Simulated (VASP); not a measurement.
# Si16SF6 in VASP: single point with PBE+D3(BJ)

Aim: the single point of Si16SF6 with PBE+D3(BJ).

Everything below comes from runs of VASP 6.6.1. Logs are shortened: lines on timing, memory, paths and dates and some standing lists are left out, and cuts for length are marked.

### 1 The cell of the first run

The cell holds a slab with vacuum, 23 atoms: a = 7.667 Å, b = 5.422 Å, c = 26.910 Å, α = 90.00°, β = 90.00°, γ = 90.00°.

### 2 Single point, PBE+D3(BJ)

File INCAR:

```
SYSTEM = Si16SF6
ALGO = Normal
DIPOL = 0.5 0.5 0.471
EDIFF = 1E-6
ENCUT = 910
GGA = PE
GGA_COMPAT = .FALSE.
IDIPOL = 3
ISIF = 2
ISMEAR = 0
IVDW = 12
LASPH = .TRUE.
LCHARG = .TRUE.
LDIPOL = .TRUE.
LELF = .TRUE.
LREAL = Auto
LVACPOTAV = .TRUE.
LVHAR = .TRUE.
LWAVE = .FALSE.
NBANDS = 73
NELM = 120
NELMDL = -8
PREC = Accurate
SIGMA = 0.05
```

File KPOINTS:

```
k-points
0
G
  2 3 1
  0 0 0
```

File POSCAR:

```
Si16SF6
1.0
    7.6671877233      0.0000000000      0.0000000000
    0.0000000000      5.4215204318      0.0000000000
    0.0000000000      0.0000000000     26.9103907925
Si S F
16 1 6
Direct
    0.2500000000      0.0000000000      0.2972829366
    0.7500000000      0.0000000000      0.2972829366
    0.5000000000      0.2500000000      0.2972829366
    0.0000000000      0.2500000000      0.2972829366
    0.5000000000      0.5000000000      0.3685118141
    0.0000000000      0.5000000000      0.3685118141
    0.7500000000      0.7500000000      0.3685118141
    0.2500000000      0.7500000000      0.3685118141
    0.7326801642      0.0131930742      0.4382432486
    0.2673207082      0.0132365795      0.4382395294
   -0.0000275188      0.2072835880      0.4356255607
    0.4999961939      0.2930151860      0.4444243561
    0.0000706113      0.5399842300      0.4866475846
    0.5001079665      0.4507233520      0.5269432259
    0.2734272280      0.7036464848      0.4961170182
    0.7267957973      0.7037854201      0.4961551744
   -0.0038416991      1.0760166263      0.6302215436
   -0.0129411621      1.0241686226      0.6884909721
    0.0052161459      1.1279061549      0.5714856646
    0.1664319081      1.2410825252      0.6380824069
   -0.1742455526      0.9105998623      0.6219429659
   -0.1237234108      1.3146029549      0.6370601984
    0.1160723152      0.8370999208      0.6229443895
```

Potentials or basis: VASP PAW PBE potentials, release 64 (Si, S, F_h).

Started as:

```bash
$ cat potpaw_PBE.64/Si/POTCAR potpaw_PBE.64/S/POTCAR potpaw_PBE.64/F_h/POTCAR > POTCAR
$ mpirun -np 1 vasp_std > vasp.out
```

OUTCAR:

```text
SYSTEM = Si16SF6
   EDIFF = 1E-6
   ENCUT = 910
   GGA = PE
   ISIF = 2
   ISMEAR = 0
   IVDW = 12
   LASPH = .TRUE.
   LREAL = Auto
   NELM = 120
   NELMDL = -8
   PREC = Accurate
 IVDW          = 12

 ion  position               nearest neighbor table
   1  0.250  0.000  0.297-   8 2.35   4 2.35   3 2.35
   2  0.750  0.000  0.297-   7 2.35   4 2.35   3 2.35
   3  0.500  0.250  0.297-   5 2.35   2 2.35   1 2.35
   4  0.000  0.250  0.297-   6 2.35   2 2.35   1 2.35
   5  0.500  0.500  0.369-  12 2.33   3 2.35   8 2.35   7 2.35
   6  0.000  0.500  0.369-   4 2.35   7 2.35   8 2.35  11 2.40
   7  0.750  0.750  0.369-   2 2.35   5 2.35   6 2.35   9 2.36
   8  0.250  0.750  0.369-   1 2.35   5 2.35   6 2.35  10 2.36
   9  0.733  0.013  0.438-  16 2.29  11 2.30  12 2.35   7 2.36
  10  0.267  0.013  0.438-  15 2.29  11 2.31  12 2.35   8 2.36
  11  1.000  0.207  0.436-  13 2.27   9 2.30  10 2.31   6 2.40
  12  0.500  0.293  0.444-   5 2.33  10 2.35   9 2.35  14 2.38  15 3.15
  13  0.000  0.540  0.487-  11 2.27  16 2.29  15 2.29
  14  0.500  0.451  0.527-  15 2.36  16 2.36  12 2.38
  15  0.273  0.704  0.496-  13 2.29  10 2.29  14 2.36  12 3.15
  16  0.727  0.704  0.496-  13 2.29   9 2.29  14 2.36
  17  0.996  0.076  0.630-  18 1.59  20 1.60  22 1.60  21 1.60  23 1.60  19 1.61
  18  0.987  0.024  0.688-  17 1.59
  19  0.005  0.128  0.571-  17 1.61
  20  0.166  0.241  0.638-  17 1.60
  21  0.826  0.911  0.622-  17 1.60
  22  0.876  0.315  0.637-  17 1.60
  23  0.116  0.837  0.623-  17 1.60

  LATTYP: Found a simple orthorhombic cell.
 ALAT       =     5.4215204318
 B/A-ratio  =     1.4142135624
 C/A-ratio  =     4.9636243432

  Lattice vectors:

 A1 = (   0.0000000000,  -5.4215204318,   0.0000000000)
 A2 = (   7.6671877233,   0.0000000000,   0.0000000000)
 A3 = (   0.0000000000,   0.0000000000,  26.9103907925)

Analysis of symmetry for initial positions (statically):
=====================================================================
 Subroutine PRICEL returns:
 Original cell was already a primitive cell.

 Routine SETGRP: Setting up the symmetry group for a
 simple orthorhombic supercell.

 Subroutine GETGRP returns: Found  1 space group operations
 (whereof  1 operations were pure point group operations)
 out of a pool of  8 trial point group operations.

The static configuration has the point symmetry C_1 .

Analysis of symmetry for dynamics (positions and initial velocities):
[... 141 lines left out ...]
   TEBEG  =    0.0;   TEEND  =   0.0 temperature during run
   PSTRESS=    0.0 pullay stress
   NELECT =     112.0000    total number of electrons
   NUPDOWN=      -1.0000    fix difference up-down
   EMIN   =  10.00;   EMAX   =-10.00  energy-range for DOS
   EFERMI =   0.00;   METHOD = LEGACY
   ISMEAR =     0;   SIGMA  =   0.05  broadening in eV -4-tet -1-fermi 0-gaus
   EFERMI_NEDOS =   21; number of points for ismear=-14 and -15
   IALGO  =     38    algorithm
   IMIX   =      4    mixing-type and parameters
     AMIX     =   0.40;   BMIX     =  1.00
     AMIX_MAG =   1.60;   BMIX_MAG =  1.00
  volume/ion in A,a.u.               =      48.64       328.21
  Fermi-wavevector in a.u.,A,eV,Ry     =   0.760189  1.436550  7.862641  0.577888
  Thomas-Fermi vector in A             =   1.859151
   LORBIT       =      0    0 simple, 1 ext, 2 COOP (PROOUT), +10 PAW based schemes
   GGA     = PE    functional components
   LHFCALC =     F    Hartree Fock is set to
   AEXX    =    0.0000 exact exchange contribution
   IVDW    =    12    specifies the selected vdW correction
   LEPSILON=     F    determine dielectric tensor
   LRPA    =     F    only Hartree local field effects (RPA)
 non-spin polarized calculation
 Gauss-broadening in eV      SIGMA  =   0.05
  energy-cutoff  :      910.00
  volume of cell :     1118.61
 maximum number of plane-waves:     69774
 NGX is ok and might be reduce to    80
   NGX = 37   NGY = 27   NGZ =133

 dipolmoment           0.000000      0.000000      0.277124 electrons x Angstroem

 number of electron     111.9999999 magnetization

 dipolmoment           0.000000      0.000000     -0.085101 electrons x Angstroem

 Free energy of the ion-electron system (eV)
  ---------------------------------------------------
  ext. energy  EPLUGINS =         0.00000000
  ---------------------------------------------------
  free energy    TOTEN  =      -105.15727813 eV

  energy without entropy =     -105.14449588  energy(sigma->0) =     -105.15088701

 E-fermi :  -0.9846     XC(G=0):  -4.0306

 val. band max:       -1.0169351459   @ k =   0.5000   0.3333   0.0000
 cond. band min:      -0.9507083571   @ k =   0.0000   0.3333   0.0000
 fundamental gap:      0.0662267889
 Fermi energy:        -0.9845995874

 k-point     1 :       0.0000    0.0000    0.0000
  band No.  band energies     occupation
      1     -31.7053      2.00000
      2     -28.7212      2.00000
      3     -28.7018      2.00000
      4     -28.6901      2.00000
      5     -27.5222      2.00000
      6     -27.4910      2.00000
[... 273 lines left out ...]
     67       2.2420      0.00000
     68       2.2741      0.00000
 [bands above 68 left out]

------------------------ aborting loop because EDIFF is reached ----------------------------------------

 Edisp (eV)   -4.72125

 E8    (eV) :    -1.9698

  FORCE on cell =-STRESS in cart. coord.  units (eV):
  Direction    XX          YY          ZZ          XY          YZ          ZX
  --------------------------------------------------------------------------------------
  -------------------------------------------------------------------------------------
  Total      -0.83630    -2.29665    -2.35024     0.00954     0.11886    -0.00767
  in kB      -1.19784    -3.28949    -3.36624     0.01366     0.17024    -0.01099
  external pressure =       -2.62 kB  Pullay stress =        0.00 kB

 VOLUME and BASIS-vectors are now :
 -----------------------------------------------------------------------------
  energy-cutoff  :      910.00
  volume of cell :     1118.61
      direct lattice vectors                 reciprocal lattice vectors
     7.667187723  0.000000000  0.000000000     0.130425918  0.000000000  0.000000000
     0.000000000  5.421520432  0.000000000     0.000000000  0.184450103  0.000000000
     0.000000000  0.000000000 26.910390792     0.000000000  0.000000000  0.037160367

 POSITION                                       TOTAL-FORCE (eV/Angst)
 -----------------------------------------------------------------------------------
      1.91680      0.00000      8.00000         0.032275      0.482905      0.174825
      5.75039      0.00000      8.00000        -0.031947      0.483248      0.176173
      3.83359      1.35538      8.00000        -0.000485     -0.386270      0.225119
      0.00000      1.35538      8.00000         0.000376     -0.644169      0.094244
      3.83359      2.71076      9.91680         0.000424      0.333038     -0.292062
      0.00000      2.71076      9.91680         0.000055      0.118134      0.076789
[... 15 lines left out ...]
      6.71858      1.70563     17.14354         0.080877     -0.110629     -0.009425
      0.88995      4.53835     16.76368        -0.073958      0.105322      0.018374
 -----------------------------------------------------------------------------------
    total drift:                               -0.001352      0.014145     -0.033594

  FREE ENERGIE OF THE ION-ELECTRON SYSTEM (eV)
  ---------------------------------------------------
  free  energy   TOTEN  =      -109.8785282404 eV

  energy  without entropy=     -109.8657459877  energy(sigma->0) =     -109.87213711

 vacuum level on the upper side and lower side of the slab         3.463         3.833
```

stdout:

```text
POSCAR found type information on POSCAR SiS F
 POSCAR found :  3 types and      23 ions
 scaLAPACK will be used
 LDA part: xc-table for (Slater+PW92), standard interpolation
 POSCAR, INCAR and KPOINTS ok, starting setup
 FFT: planning ... GRIDC
 FFT: planning ... GRID_SOFT
 FFT: planning ... GRID
 WAVECAR not read
 entering main loop
 -----------------------------------------------------------------------------
|                                                                             |
|           W    W    AA    RRRRR   N    N  II  N    N   GGGG   !!!           |
|           W    W   A  A   R    R  NN   N  II  NN   N  G    G  !!!           |
|           W    W  A    A  R    R  N N  N  II  N N  N  G       !!!           |
|           W WW W  AAAAAA  RRRRR   N  N N  II  N  N N  G  GGG   !            |
|           WW  WW  A    A  R   R   N   NN  II  N   NN  G    G                |
|           W    W  A    A  R    R  N    N  II  N    N   GGGG   !!!           |
|                                                                             |
|     Did not find any points to average over, which means that no vacuum     |
|     field-free region was found. Please increase the size of  your cell     |
|     in the dimension of the dipole correction to obtain accurate            |
|     workfunction values.                                                    |
|                                                                             |
 -----------------------------------------------------------------------------
```

Run time: 60 min. Hardware: 1 thread of Intel Xeon Platinum 8488C (Sapphire Rapids), shared host; peak memory 2 GiB.

Results:

| Item | Value |
| --- | --- |
| Free energy | -109.8785 eV |
| Largest force | 0.651 eV/Å |
| Band gap on the k mesh | 0.07 eV (least direct gap 0.15 eV) |
| Dispersion energy per atom | -0.205 eV |

Forces on the atoms (eV/Å):
```
Si   0.032  0.483  0.175
Si  -0.032  0.483  0.176
Si   0.000 -0.386  0.225
Si   0.000 -0.644  0.094
Si   0.000  0.333 -0.292
Si   0.000  0.118  0.077
Si  -0.283 -0.195 -0.218
Si   0.284 -0.195 -0.218
Si   0.004 -0.001 -0.001
Si  -0.005 -0.002 -0.002
Si   0.002 -0.002  0.005
Si   0.000 -0.005 -0.003
Si   0.001  0.002 -0.004
Si  -0.001  0.005 -0.007
Si  -0.002  0.002 -0.001
Si  -0.003  0.001  0.000
S   -0.004 -0.001 -0.004
F    0.003  0.028 -0.134
F   -0.005 -0.018  0.119
F   -0.106 -0.076 -0.015
F    0.107  0.075  0.018
F    0.081 -0.111 -0.009
F   -0.074  0.105  0.018
```
